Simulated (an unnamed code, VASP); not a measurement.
**One calculation of Ti3Zn, two programs**

The input INCAR:

```
ALGO = Fast
EDIFF = 1E-6
ENCUT = 520
GGA = CA
ISIF = 2
ISMEAR = 0
LASPH = T
LCHARG = F
LREAL = F
LWAVE = F
NBANDS = 32
NELM = 80
PREC = Accurate
SIGMA = 0.15
```

File KPOINTS:

```
k-points
0
Gamma
  12 12 12
```

The input POSCAR:

```
Ti3Zn
1.0
    3.8759364239      0.0696549510      0.0696549510
    0.0696549510      3.8759364239      0.0696549510
    0.0696549510      0.0696549510      3.8759364239
Ti Zn
3 1
Direct
    0.0000000000      0.5000000000      0.5000000000
    0.5000000000      0.0000000000      0.5000000000
    0.5000000000      0.5000000000      0.0000000000
    0.0000000000      0.0000000000      0.0000000000
```

Input for the unnamed code:

```yaml
crystal:
  lattice:
    - [3.8759364239, 0.069654951, 0.069654951]
    - [0.069654951, 3.8759364239, 0.069654951]
    - [0.069654951, 0.069654951, 3.8759364239]
  atoms:
    - { symbol: Ti, position: [0.0, 0.5, 0.5] }
    - { symbol: Ti, position: [0.5, 0.0, 0.5] }
    - { symbol: Ti, position: [0.5, 0.5, 0.0] }
    - { symbol: Zn, position: [0.0, 0.0, 0.0] }
basis:
  ecutwfc: 520.0
kpoints:
  mp_grid: { grid: [12, 12, 12] }
hamiltonian:
  xc: lda
scf:
  occupations: { method: gaussian, width: 0.15 }
output:
  forces: true
  stress: true
  eigenvalues: true
```

Alike in both runs: task single point; functional LDA; k mesh 12 × 12 × 12; occupations gaussian, width 0.15 eV; no spin polarisation.

|  | VASP | unnamed code |
| --- | --- | --- |
| version | VASP 6.6.1 | unnamed code |
| potentials or method | VASP PAW LDA potentials, release 64 (Ti_sv, Zn) | scalar-relativistic, plane waves, PAW |
| plane-wave cutoff (eV) | 520 | 520 |
| valence electrons in the cell | 48 | 48 |

```csv
,VASP,unnamed code,unnamed code less VASP
gap on the k mesh at the Fermi level (eV),none,none,-
pressure (GPa),4.2,4.0,-0.18
"traceless stress, the component that is largest in VASP (GPa)",-3.15,-3.14,+0.009
```

LDA's correlation is that of Perdew and Zunger in VASP and of Perdew and Wang (1992) in the unnamed code. A gap of «none» marks a metal or a gap that the smearing closes.

How long it took:

|  | unnamed code | VASP |
| --- | --- | --- |
| wall time | 7.3 s | not given |
| run on | 2 threads | 1 core |
| processor | Intel Xeon Platinum 8488C (Sapphire Rapids) | Intel Xeon 6975P-C (Granite Rapids) |
| launch command | `dft run input.yaml --threads 2 --pin off --max-ram 4096MiB --backend cpu --events-out ev --progress --plain --runs-dir out` | `mpirun -np 1 vasp_std > vasp.out` |

Each run was timed once on a shared host, so it is rough. A run may also have computed things that aren't shown. The unnamed code was a development build. These times show the scale of the cost.
